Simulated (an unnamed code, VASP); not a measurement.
**NaF: VASP beside the unnamed code**

Contents of POSCAR:

```
NaF
1.0
    0.0000000000      2.2726397722      2.2726397722
    2.2726397722      0.0000000000      2.2726397722
    2.2726397722      2.2726397722      0.0000000000
Na F
1 1
Direct
    0.0000000000      0.0000000000      0.0000000000
    0.5000000000      0.5000000000      0.5000000000
```

Contents of INCAR.step1:

```
ALGO = Normal
EDIFF = 1E-5
ENCUT = 1250
GGA = PE
GGA_COMPAT = F
ISMEAR = -1
LASPH = T
LCHARG = F
LREAL = F
LWAVE = T
NBANDS = 15
NELM = 120
PREC = Accurate
SIGMA = 0.05
```

File INCAR.step2:

```
ALGO = Normal
EDIFF = 1E-6
ENCUT = 1250
GGA_COMPAT = F
ISIF = 2
ISMEAR = -1
ISTART = 1
LASPH = T
LCHARG = T
LELF = T
LMIXTAU = T
LREAL = F
LVHAR = T
LWAVE = F
METAGGA = R2SCAN
NBANDS = 15
NELM = 120
PREC = Accurate
SIGMA = 0.05
```

Contents of KPOINTS:

```
k-points
0
Gamma
  10 10 10
```

The input input.yaml:

```yaml
crystal:
  lattice:
    - [0.0, 2.2726397722, 2.2726397722]
    - [2.2726397722, 0.0, 2.2726397722]
    - [2.2726397722, 2.2726397722, 0.0]
  atoms:
    - { symbol: Na, position: [0.0, 0.0, 0.0] }
    - { symbol: F, position: [0.5, 0.5, 0.5] }
hamiltonian:
  xc: r2scan
  pseudopotentials: { kind: paw }
kpoints:
  mp_grid: { grid: [10, 10, 10] }
scf:
  occupations: { method: fermi_dirac, width: 0.05 }
output:
  forces: true
  stress: true
  eigenvalues: true
```

Alike in both runs: task single point; functional r2SCAN; k mesh 10 × 10 × 10; occupations fermi-dirac, width 0.05 eV; no spin polarisation.

|  | VASP | unnamed code |
| --- | --- | --- |
| version | VASP 6.6.1 | unnamed code |
| potentials or method | VASP PAW PBE potentials, release 64 (Na_sv, F) | unnamed-code PAW |
| plane-wave cutoff (eV) | 1250 | 500 |
| valence electrons in the cell | 16 | 16 |

|  | VASP | unnamed code | unnamed code less VASP |
| --- | --- | --- | --- |
| gap on the k mesh at the Fermi level (eV) | 7.47 | 7.47 | +0.005 |
| least direct gap on the mesh (eV) | 7.47 | 7.47 | +0.005 |
| pressure (GPa) | 1.9 | 1.9 | -0.01 |

VASP's potentials were made for PBE, not for r2SCAN.

Time and hardware:

- unnamed code: 1.4 s of wall time on 1 thread of an Intel Xeon at 2.3 GHz, started by `dft run input.yaml --threads 1 --pin off --max-ram 3584MiB --backend cpu --events-out ev --progress --plain --runs-dir out`.

Each run was timed once on a shared host, so it is rough. A time includes anything else that the run computed. The unnamed code was a development build.
